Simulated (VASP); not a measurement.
# GaN (P6_3mc) in VASP: notebook

The runs below take GaN through relaxation of cell and atoms, with PBE.

Everything below comes from runs of VASP 6.6.1. Logs are shortened: lines on timing, memory, paths and dates and some standing lists are left out, and cuts for length are marked.

## Step 1: The cell of the first run

The structure is hexagonal, space group P6_3mc (No. 186). The conventional cell has a = 3.138 Å, b = 3.138 Å, c = 5.113 Å, α = 90.00°, β = 90.00°, γ = 120.00°. Ga (site symmetry 3m) has 4 N at 1.92 to 1.93 Å within 2.5 Å. Within 2.5 Å of N (site symmetry 3m) lie 4 Ga at 1.92 to 1.93 Å.

## Step 2: Relaxation of cell and atoms, PBE, target pressure 15 GPa, at which the enthalpy is minimised

INCAR

```
  ALGO = Normal
  EDIFF = 1E-7
  EDIFFG = -0.008
  ENCUT = 600
  GGA = PE
  IBRION = 2
  ISIF = 3
  ISMEAR = 0
  LASPH = T
  LCHARG = F
  LREAL = F
  LWAVE = F
  NELM = 100
  NSW = 70
  PREC = Accurate
  PSTRESS = 150.0
  SIGMA = 0.02
```

KPOINTS

```
k-points
0
Gamma
  12 12 6
```

POSCAR

```
GaN
1.0
    3.1382686136      0.0000000000      0.0000000000
   -1.5691343068      2.7178203433      0.0000000000
    0.0000000000      0.0000000000      5.1128265640
Ga N
2 2
Direct
    0.6666666667      0.3333333333      0.4991927542
    0.3333333333      0.6666666667      0.9991927542
    0.6666666667      0.3333333333      0.8758072458
    0.3333333333      0.6666666667      0.3758072458
```

Potentials or basis: VASP PAW PBE potentials, release 64 (Ga_d, N).

The run is started by

```console
$ cat potpaw_PBE.64/Ga_d/POTCAR potpaw_PBE.64/N/POTCAR > POTCAR
$ mpirun -np 1 vasp_std > vasp.out
```

OUTCAR:

```text
EDIFF = 1E-7
   EDIFFG = -0.008
   ENCUT = 600
   GGA = PE
   IBRION = 2
   ISIF = 3
   ISMEAR = 0
   LASPH = T
   LREAL = F
   NELM = 100
   NSW = 70
   PREC = Accurate
   PSTRESS = 150.0

 ion  position               nearest neighbor table
   1  0.667  0.333  0.499-   4 1.92   4 1.92   4 1.92   3 1.93
   2  0.333  0.667  0.999-   3 1.92   3 1.92   3 1.92   4 1.93
   3  0.667  0.333  0.876-   2 1.92   2 1.92   2 1.92   1 1.93
   4  0.333  0.667  0.376-   1 1.92   1 1.92   1 1.92   2 1.93

  LATTYP: Found a hexagonal cell.
 ALAT       =     3.1382686136
 C/A-ratio  =     1.6291870434

  Lattice vectors:

 A1 = (   3.1382686136,   0.0000000000,   0.0000000000)
 A2 = (  -1.5691343068,   2.7178203433,   0.0000000000)
 A3 = (   0.0000000000,   0.0000000000,   5.1128265640)

Analysis of symmetry for initial positions (statically):
=====================================================================
 Subroutine PRICEL returns:
 Original cell was already a primitive cell.

 Routine SETGRP: Setting up the symmetry group for a
 hexagonal supercell.

 Subroutine GETGRP returns: Found 12 space group operations
 (whereof  6 operations were pure point group operations)
 out of a pool of 24 trial point group operations.

The static configuration has the point symmetry C_3v.
 The point group associated with its full space group is C_6v.

Analysis of symmetry for dynamics (positions and initial velocities):
=====================================================================
 Subroutine PRICEL returns:
 Original cell was already a primitive cell.

 Routine SETGRP: Setting up the symmetry group for a
 hexagonal supercell.

 Subroutine GETGRP returns: Found 12 space group operations
 (whereof  6 operations were pure point group operations)
 out of a pool of 24 trial point group operations.

The dynamic configuration has the point symmetry C_3v.
 The point group associated with its full space group is C_6v.

 Subroutine INISYM returns: Found 12 space group operations
 (whereof  6 operations are pure point group operations),
 and found     1 'primitive' translations

----------------------------------------------------------------------------------------

                                     Primitive cell

  volume of cell :      43.6086

  direct lattice vectors                    reciprocal lattice vectors
     3.138268614  0.000000000  0.000000000     0.318647039  0.183970954  0.000000000
    -1.569134307  2.717820343  0.000000000     0.000000000  0.367941907  0.000000000
     0.000000000  0.000000000  5.112826564     0.000000000  0.000000000  0.195586529

  length of vectors
     3.138268614  3.138268614  5.112826564     0.367941907  0.367941907  0.195586529

  position of ions in fractional coordinates (direct lattice)
     0.666666667  0.333333333  0.499192754
     0.333333333  0.666666667  0.999192754
     0.666666667  0.333333333  0.875807246
     0.333333333  0.666666667  0.375807246

  ion indices of the primitive-cell ions
   primitive index   ion index
                 1           1
                 2           2
                 3           3
                 4           4

----------------------------------------------------------------------------------------

 KPOINTS: k-points

Automatic generation of k-mesh.
 Grid dimensions read from file:
 generate k-points for:   12   12    6

 Generating k-lattice:

  Cartesian coordinates                     Fractional coordinates (reciprocal lattice)
     0.026553920  0.015330913  0.000000000     0.083333333  0.000000000  0.000000000
     0.000000000  0.030661826  0.000000000     0.000000000  0.083333333  0.000000000
     0.000000000  0.000000000  0.032597755     0.000000000  0.000000000  0.166666667

  Length of vectors
     0.030661826  0.030661826  0.032597755

  Shift w.r.t. Gamma in fractional coordinates (k-lattice)
     0.000000000  0.000000000  0.000000000

 Subroutine IBZKPT returns following result:
 ===========================================

 Found     76 irreducible k-points:

 Following reciprocal coordinates:
            Coordinates               Weight
  0.000000  0.000000  0.000000      1.000000
  0.083333  0.000000  0.000000      6.000000
  0.166667  0.000000  0.000000      6.000000
  0.250000  0.000000  0.000000      6.000000
  0.333333  0.000000  0.000000      6.000000
  0.416667  0.000000  0.000000      6.000000
[... 16 lines left out ...]
  0.250000  0.000000  0.166667     12.000000
  0.333333  0.000000  0.166667     12.000000
 [... further k-points ...]
   k-points           NKPTS =     76   k-points in BZ     NKDIM =     76   number of bands    NBANDS=     22
   number of dos      NEDOS =    301   number of ions     NIONS =      4
   total plane-waves  NPLWV =  32928
   dimension x,y,z NGX =    28 NGY =   28 NGZ =   42
   dimension x,y,z NGXF=    56 NGYF=   56 NGZF=   84
   ions per type =               2   2
   NGX,Y,Z   is equivalent  to a cutoff of  14.83, 14.83, 13.66 a.u.
   NGXF,Y,Z  is equivalent  to a cutoff of  29.67, 29.67, 27.31 a.u.
 SYSTEM =  unknown system
   PREC   = accura    normal or accurate (medium, high low for compatibility)
   ISTART =      0    job   : 0-new  1-cont  2-samecut
   ICHARG =      2    charge: 1-file 2-atom 10-const
   ISPIN  =      1    spin polarized calculation?
   LNONCOLLINEAR =      F non collinear calculations
   LSORBIT =      F    spin-orbit coupling
   LASPH  =      T    aspherical Exc in radial PAW
   ENCUT  =  600.0 eV  44.10 Ry    6.64 a.u.   6.27  6.27 10.21*2*pi/ulx,y,z
   NELM   =    100;   NELMIN=  2; NELMDL= -5     # of ELM steps
   EDIFF  = 0.1E-06   stopping-criterion for ELM
   LREAL  =      F    real-space projection
   EDIFFG = -.8E-02   stopping-criterion for IOM
   NSW    =     70    number of steps for IOM
   IBRION =      2    ionic relax: 0-MD 1-quasi-New 2-CG
   NFREE  =      1    steps in history (QN), initial steepest desc. (CG)
   ISIF   =      3    stress and relaxation
   ISYM   =      2    0-nonsym 1-usesym 2-fastsym
   POTIM  = 0.5000    time-step for ionic-motion
   TEBEG  =    0.0;   TEEND  =   0.0 temperature during run
   PSTRESS=  150.0 pullay stress
   NELECT =      36.0000    total number of electrons
   NUPDOWN=      -1.0000    fix difference up-down
   EMIN   =  10.00;   EMAX   =-10.00  energy-range for DOS
   EFERMI =   0.00;   METHOD = LEGACY
   ISMEAR =     0;   SIGMA  =   0.02  broadening in eV -4-tet -1-fermi 0-gaus
   EFERMI_NEDOS =   21; number of points for ismear=-14 and -15
   IALGO  =     38    algorithm
   IMIX   =      4    mixing-type and parameters
     AMIX     =   0.40;   BMIX     =  1.00
     AMIX_MAG =   1.60;   BMIX_MAG =  1.00
  volume/ion in A,a.u.               =      10.90        73.57
  Fermi-wavevector in a.u.,A,eV,Ry     =   1.535742  2.902132 32.089402  2.358505
  Thomas-Fermi vector in A             =   2.642488
   LORBIT       =      0    0 simple, 1 ext, 2 COOP (PROOUT), +10 PAW based schemes
   GGA     = PE    functional components
   LHFCALC =     F    Hartree Fock is set to
   AEXX    =    0.0000 exact exchange contribution
   IVDW    =     0    specifies the selected vdW correction
   LEPSILON=     F    determine dielectric tensor
   LRPA    =     F    only Hartree local field effects (RPA)
 conjugate gradient relaxation of ions
 non-spin polarized calculation
 Gauss-broadening in eV      SIGMA  =   0.02
  energy-cutoff  :      600.00
  volume of cell :       43.61
 maximum number of plane-waves:      1470
 NGX is ok and might be reduce to    28

--------------------------------------- Ionic step        1  -------------------------------------------

 number of electron      35.9999992 magnetization

 Free energy of the ion-electron system (eV)
  ---------------------------------------------------
  ext. energy  EPLUGINS =         0.00000000
  ---------------------------------------------------
  free energy    TOTEN  =       -24.17454164 eV

  energy without entropy =      -24.17454164  energy(sigma->0) =      -24.17454164

------------------------ aborting loop because EDIFF is reached ----------------------------------------

  FORCE on cell =-STRESS in cart. coord.  units (eV):
  Direction    XX          YY          ZZ          XY          YZ          ZX
  --------------------------------------------------------------------------------------
  -------------------------------------------------------------------------------------
  Total        4.1394083      4.1394083      4.1400488      0.0000000      0.0000000      0.0000000
  in kB      152.0816909    152.0816909    152.1052220      0.0000000      0.0000000      0.0000000
  external PRESSURE =       2.0895346 kB  Pullay stress =     150.0000000 kB
[... 65 lines left out ...]
  enthalpy is  TOTEN    =       -20.0917740780 eV   P V=        4.0911554476

--------------------------------------- Ionic step        3  -------------------------------------------

 number of electron      35.9999992 magnetization

 Free energy of the ion-electron system (eV)
  ---------------------------------------------------
  ext. energy  EPLUGINS =         0.00000000
  ---------------------------------------------------
  free energy    TOTEN  =       -24.17828335 eV

  energy without entropy =      -24.17828335  energy(sigma->0) =      -24.17828335

 E-fermi :   5.9595     XC(G=0): -11.9165

 val. band max:        5.8292007587   @ k =   0.0000   0.0000   0.0000
 cond. band min:       8.0460823823   @ k =   0.0000   0.0000   0.0000
 fundamental gap:      2.2168816236
 Fermi energy:         5.9595197800

 k-point     1 :       0.0000    0.0000    0.0000
  band No.  band energies     occupation
      1     -10.5548      2.00000
      2      -9.4835      2.00000
      3      -7.6545      2.00000
      4      -7.6375      2.00000
      5      -7.6375      2.00000
      6      -7.5668      2.00000
[... 574 lines left out ...]
      6      -7.4024      2.00000
[... 14 lines left out ...]
     21      13.0648      0.00000
     22      14.3968      0.00000

 [... further k-points ...]
[... 5 lines left out ...]
  --------------------------------------------------------------------------------------
  -------------------------------------------------------------------------------------
  Total        4.0826381      4.0826381      4.0968022      0.0000000      0.0000000      0.0000000
  in kB      149.8595964    149.8595964    150.3795125      0.0000000      0.0000000      0.0000000
  external PRESSURE =       0.0329018 kB  Pullay stress =     150.0000000 kB
[... 19 lines left out ...]
  FREE ENERGIE OF THE ION-ELECTRON SYSTEM (eV)
  ---------------------------------------------------
  free  energy   TOTEN  =       -24.1782833455 eV

  energy  without entropy=      -24.1782833455  energy(sigma->0) =      -24.17828335

  enthalpy is  TOTEN    =       -20.0918202162 eV   P V=        4.0864631293

 reached required accuracy - stopping structural energy minimisation
```

It took 3.6 min on 1 thread of Oxide Virtual Turin-like, shared host; peak memory 0.2 GiB.

Results:

| Item | Value |
| --- | --- |
| Free energy | -24.1783 eV |
| Relaxed volume | 10.91 Å³/atom |
| Relaxed cell | a = 3.139 Å, b = 3.139 Å, c = 5.114 Å, α = 90.00°, β = 90.00°, γ = 120.00° |
| Space group after relaxing (to 0.1 Å) | P6_3mc (No. 186) |
| Energy change on relaxing (the run minimises the enthalpy) | -0.9 meV/atom |
| Ionic steps | 3 |
| Pressure after relaxing | 15.0 GPa |
| Largest force after relaxing | 0.003 eV/Å |
| Band gap on the k mesh | 2.22 eV |

Forces on the atoms (eV/Å):
```
Ga   0.000  0.000  0.003
Ga   0.000  0.000  0.003
N    0.000  0.000 -0.003
N    0.000  0.000 -0.003
```

The path:
```tsv
step	energy change (eV)	largest force (eV/Å)	pressure (GPa)	volume (Å³)
1	0.0000	0.0081	15.21	43.61
2	-0.0084	0.0027	14.69	43.70
3	-0.0037	0.0034	15.00	43.65
```

Final structure:
```xyz
4
Lattice="3.1392 0.0000 0.0000 -1.5696 2.7186 0.0000 0.0000 0.0000 5.1144" Properties=species:S:1:pos:R:3 pbc="T T T"
Ga    1.5696    0.9062    2.5532
Ga    0.0000    1.8124    5.1104
N     1.5696    0.9062    4.4790
N     0.0000    1.8124    1.9219
```

Levels at points of the mesh, in eV from the valence-band top:
```
           k point  band 15  band 16  band 17  band 18  band 19  band 20  band 21  band 22
(0.00, 0.00, 0.00)    -1.09    -0.05     0.00     0.00     2.22     4.56     9.45    10.16
(0.50, 0.00, 0.00)    -4.41    -2.90    -2.34    -1.06     5.20     5.82     6.18     8.97
(0.00, 0.00, 0.50)    -0.56    -0.56    -0.56    -0.56     4.54     4.54     8.71     8.71
(0.50, 0.00, 0.50)    -2.05    -2.05    -1.99    -1.99     4.55     4.55     8.05     8.05
```

Caveat: the cell is relaxed towards a set pressure, so the run minimises the enthalpy, not the energy.

## Step 3: Relaxation of cell and atoms, PBE, target pressure 8 GPa, at which the enthalpy is minimised

This run uses another cell than the first one, of 11.26 Å³/atom.

INCAR

```
SYSTEM = GaN
ALGO = Normal
EDIFF = 1E-6
EDIFFG = -0.008
ENCUT = 600
GGA = PE
IBRION = 2
ISIF = 3
ISMEAR = 0
LASPH = .TRUE.
LCHARG = .FALSE.
LREAL = .FALSE.
LWAVE = .FALSE.
NELM = 100
NSW = 70
PREC = Accurate
PSTRESS = 80.0
SIGMA = 0.02
```

KPOINTS

```
k-points
0
G
  12 12 6
  0 0 0
```

POSCAR

```
GaN
1.0
    3.1723610068      0.0000000000      0.0000000000
   -1.5861805034      2.7473452219      0.0000000000
    0.0000000000      0.0000000000      5.1679644412
Ga N
2 2
Direct
    0.6666666667      0.3333333333      0.4991543990
    0.3333333333      0.6666666667      0.9991543990
    0.6666666667      0.3333333333      0.8758456010
    0.3333333333      0.6666666667      0.3758456010
```

Potentials or basis: VASP PAW PBE potentials, release 64 (Ga_d, N).

The run is started by

```console
$ cat potpaw_PBE.64/Ga_d/POTCAR potpaw_PBE.64/N/POTCAR > POTCAR
$ mpirun -np 1 vasp_std > vasp.out
```

Wall time 49 s (1 thread of Oxide Virtual Turin-like, shared host); peak memory 0.19 GiB.

It converged, with:

| Item | Value |
| --- | --- |
| Free energy | -24.2800 eV |
| Pressure after relaxing | 8.1 GPa |
| Largest force after relaxing | 0.005 eV/Å |
| Band gap on the k mesh | 2.01 eV |

Forces on the atoms (eV/Å):
```
Ga   0.000  0.000  0.005
Ga   0.000  0.000  0.005
N    0.000  0.000 -0.005
N    0.000  0.000 -0.005
```

Final structure:
```xyz
4
Lattice="3.1724 0.0000 0.0000 -1.5862 2.7473 0.0000 0.0000 0.0000 5.1680" Properties=species:S:1:pos:R:3 pbc="T T T"
Ga    1.5862    0.9158    2.5796
Ga    0.0000    1.8316    5.1636
N     1.5862    0.9158    4.5263
N     0.0000    1.8316    1.9424
```

Levels at points of the mesh, in eV from the valence-band top:
| k point | band 15 | band 16 | band 17 | band 18 | band 19 | band 20 | band 21 | band 22 |
| --- | --- | --- | --- | --- | --- | --- | --- | --- |
| (0.00, 0.00, 0.00) | -1.05 | -0.04 | 0.00 | 0.00 | 2.01 | 4.35 | 9.27 | 9.98 |
| (0.50, 0.00, 0.00) | -4.26 | -2.79 | -2.24 | -1.02 | 5.11 | 5.65 | 6.09 | 8.71 |
| (0.00, 0.00, 0.50) | -0.54 | -0.54 | -0.54 | -0.54 | 4.34 | 4.34 | 8.54 | 8.54 |
| (0.50, 0.00, 0.50) | -1.97 | -1.97 | -1.92 | -1.92 | 4.45 | 4.45 | 7.85 | 7.85 |

Caveat: the relaxation stopped at its first step, so nothing moved; the cell is relaxed towards a set pressure, so the run minimises the enthalpy, not the energy.

## Step 4: Relaxation of cell and atoms, PBE, target pressure 3 GPa, at which the enthalpy is minimised

This run uses another cell than the first one, of 11.43 Å³/atom.

INCAR

```
PREC = Accurate
ENCUT = 600
EDIFF = 1E-6
ISMEAR = 0
SIGMA = 0.02
LREAL = F
LASPH = T
NELM = 80
ALGO = Normal
ISIF = 3
LWAVE = F
LCHARG = F
GGA = PE
IBRION = 2
NSW = 70
EDIFFG = -0.008
PSTRESS = 30.0
```

KPOINTS

```
Automatic mesh
0
Gamma
  12 12 6
```

POSCAR

```
GaN
1.0
    3.1881984795      0.0000000000      0.0000000000
   -1.5940992398      2.7610608755      0.0000000000
    0.0000000000      0.0000000000      5.1940135341
Ga N
2 2
Direct
    0.6666666667      0.3333333333      0.4991348646
    0.3333333333      0.6666666667      0.9991348646
    0.6666666667      0.3333333333      0.8758651354
    0.3333333333      0.6666666667      0.3758651354
```

The run is started by

```console
$ cat potpaw_PBE.64/Ga_d/POTCAR potpaw_PBE.64/N/POTCAR > POTCAR
$ mpirun -np 1 vasp_std > vasp.out
```

Wall time 3.9 min (1 thread of Oxide Virtual Turin-like, shared host); peak memory 0.21 GiB.

Results (log left out):

```yaml
Free_energy: -24.3220 eV
Relaxed_volume: 11.56 Å³/atom
Relaxed_cell: a = 3.200 Å, b = 3.200 Å, c = 5.214 Å, α = 90.00°, β = 90.00°, γ = 120.00°
Space_group_after_relaxing_to_0.1_Å: P6_3mc (No. 186)
Energy_change_on_relaxing_the_run_minimises_the_enthalpy: -3.3 meV/atom
Ionic_steps: 6
Pressure_after_relaxing: 2.9 GPa
Band_gap_on_the_k_mesh: 1.83 eV
```

The path:
| step | energy change (eV) | largest force (eV/Å) | pressure (GPa) | volume (Å³) |
| --- | --- | --- | --- | --- |
| 1 | 0.0000 | 0.0053 | 5.07 | 45.72 |
| 2 | -0.0190 | 0.0043 | 1.29 | 46.71 |
| 3 | -0.0128 | 0.0002 | 3.11 | 46.23 |
| 4 | -0.0133 | 0.0002 | 2.49 | 46.26 |
| 5 | -0.0129 | 0.0002 | 3.24 | 46.24 |
| 6 | -0.0132 | 0.0018 | 2.90 | 46.25 |

Final structure:
```
Ga N
1.0
     3.20027    0.00000    0.00000
    -1.60014    2.77152    0.00000
     0.00000    0.00000    5.21432
Ga N
2 2
Direct
  0.66667 0.33333 0.49916
  0.33333 0.66667 0.99916
  0.66667 0.33333 0.87584
  0.33333 0.66667 0.37584
```

Levels at points of the mesh, in eV from the valence-band top:
```
           k point  band 16  band 17  band 18  band 19  band 20  band 21
(0.00, 0.00, 0.00)    -0.04     0.00     0.00     1.83     4.18     9.12
(0.50, 0.00, 0.00)    -2.69    -2.16    -0.98     5.03     5.48     6.02
(0.00, 0.00, 0.50)    -0.52    -0.52    -0.52     4.17     4.17     8.40
(0.50, 0.00, 0.50)    -1.91    -1.87    -1.87     4.36     4.36     7.68
```

Caveat: the cell is relaxed towards a set pressure, so the run minimises the enthalpy, not the energy.

## Step 5: Overview

```tsv
cell	gap on the mesh (eV)	pressure (GPa)
relaxed to 15 GPa from a = 3.138, b = 3.138, c = 5.113 Å, angles 90.0, 90.0, 120.0°, 4 atoms	2.22	15.0
relaxed to 8 GPa from a = 3.172, b = 3.172, c = 5.168 Å, angles 90.0, 90.0, 120.0°, 4 atoms	2.01	8.1
relaxed to 3 GPa from a = 3.188, b = 3.188, c = 5.194 Å, angles 90.0, 90.0, 120.0°, 4 atoms	1.83	2.9
```

Alike in all rows: task relaxation of cell and atoms; level PBE; potentials or basis VASP PAW PBE potentials, release 64 (Ga_d, N); no spin polarisation; k mesh 12 × 12 × 6; cutoff (eV) 600; smearing gaussian 0.02 eV.

Caveats: the cell is relaxed towards a set pressure, so the run minimises the enthalpy, not the energy; the relaxation stopped at its first step, so nothing moved (at least some runs).

Absolute energies hang on the potentials; compare differences alone.
